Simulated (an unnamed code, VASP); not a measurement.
## One calculation of KAg, two programs

```
K Ag
1.0
     4.13102    0.00000    0.00000
     0.00000    4.13102    0.00000
     0.00000    0.00000    4.12012
K Ag
1 1
Cartesian
  2.0655 2.0655 2.0601
  0.0000 0.0000 0.0000
```

Alike in both runs: functional PBE; k mesh 14 × 14 × 14; occupations gaussian, width 0.1 eV; no spin polarisation.

The unnamed code relaxed the structure, and its values are those at the end. VASP's run is a single point on that final structure, the one shown.

```csv
,VASP,unnamed code
version,VASP 6.6.1,unnamed code
potentials or method,"VASP PAW PBE potentials, release 64 (K_sv, Ag)","scalar-relativistic, plane waves, PAW"
plane-wave cutoff (eV),520,420
valence electrons in the cell,20,28
```

```tsv
	VASP	unnamed code	unnamed code less VASP
gap on the k mesh at the Fermi level (eV)	none	none	-
pressure (GPa)	0.0	0.0	0.00
```

A gap of «none» marks a metal or a gap that the smearing closes. VASP's potentials hold 20 valence electrons a cell and the unnamed code's 28, so a difference there can come from the potentials and not from the codes.

Time and hardware:

- unnamed code: 38 s of wall time on 1 thread of an Arm Neoverse V1, started by `dft run input.yaml --threads 1 --pin off --max-ram 2048MiB --backend cpu --events-out ev --progress --plain --runs-dir out`.

Each time is that of a single run on a shared host, so it is rough. The unnamed code's time covers its whole relaxation, of 2 steps. The unnamed code was a development build. These times show the scale of the cost.
